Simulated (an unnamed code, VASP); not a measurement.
# SiF4: VASP beside the unnamed code

```xyz
5
Lattice="15.0000 0.0000 0.0000 0.0000 15.5000 0.0000 0.0000 0.0000 16.0000" Properties=species:S:1:pos:R:3 pbc="T T T"
F     7.5145    7.7253    6.4236
F     8.9816    7.7494    8.5391
F     6.7598    9.0498    8.4985
F     6.7442    6.4755    8.5388
Si    7.5000    7.7500    8.0000
```

Alike in both runs: functional PBE; k mesh 1 × 1 × 1; occupations gaussian, width 0.005 eV; no spin polarisation.

The unnamed code relaxed the structure, and its values are those at the end. VASP's run is a single point on that final structure, the one shown.

|  | VASP | unnamed code |
| --- | --- | --- |
| version | VASP 6.6.1 | unnamed code |
| potentials or method | VASP PAW PBE potentials, release 64 (F, Si) | scalar-relativistic, plane waves, PAW |
| plane-wave cutoff (eV) | 520 | 420 |
| valence electrons in the cell | 32 | 32 |

The unnamed code gave:

```
gap on the k mesh at the Fermi level (eV) : 9.26
rms of the force components (eV/Å)        : 0.000
```

Question: What did VASP give for the same quantities?

Answer: gap on the k mesh at the Fermi level (eV): 9.25; rms of the force components (eV/Å): 0.125.
